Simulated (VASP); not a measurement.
Set up this calculation in VASP 6.6.1, as the native input.

- Task: single point
- Functional: PBEsol
- Potentials or basis: VASP PAW PBE potentials, release 64 (F)
- Cutoff: 520 eV
- k mesh: 1 × 1 × 1
- Occupations: gaussian, width 0.01 eV
- Spin: no spin polarisation
- Dipole correction: no
- Further INCAR settings: ALGO = Normal; EDIFF = 1e-06; NBANDS = 14; NELMDL = -8

The structure of F2 lies in POSCAR:

```
F
1.0
   10.0000000000      0.0000000000      0.0000000000
    0.0000000000     10.5000000000      0.0000000000
    0.0000000000      0.0000000000     11.0000000000
F
2
Direct
    0.5000000000      0.5000000000      0.4364763434
    0.5000000000      0.5000000000      0.5635236566
```

One way to write it, as run:

INCAR

```
SYSTEM = F
ALGO = Normal ; EDIFF = 1E-6
ENCUT = 520 ; GGA = PS
GGA_COMPAT = .False. ; ISIF = 2
ISMEAR = 0 ; LASPH = .True.
LCHARG = .False. ; LREAL = .False.
LWAVE = .False. ; NBANDS = 14
NELM = 120 ; NELMDL = -8
PREC = Accurate ; SIGMA = 0.01
```

KPOINTS

```
k-points
0
Gamma
  1 1 1
  0 0 0
```

Potentials or basis: VASP PAW PBE potentials, release 64 (F).

Launch:

```bash
$ cat potpaw_PBE.64/F/POTCAR > POTCAR
$ mpirun -np 1 vasp_gam > vasp.out
```

It gave:

| Property | Result |
| --- | --- |
| Largest force | 0.461 eV/Å |
| Gap between the frontier levels | 3.66 eV |

Caveat: the PAW data sets were made with another functional, which shifts forces and pressure a little.

Run time: 59 s on 1 thread of Intel(R) Xeon(R) Platinum 8488C (Sapphire Rapids), with other jobs on the host, peak memory 0.86 GiB.
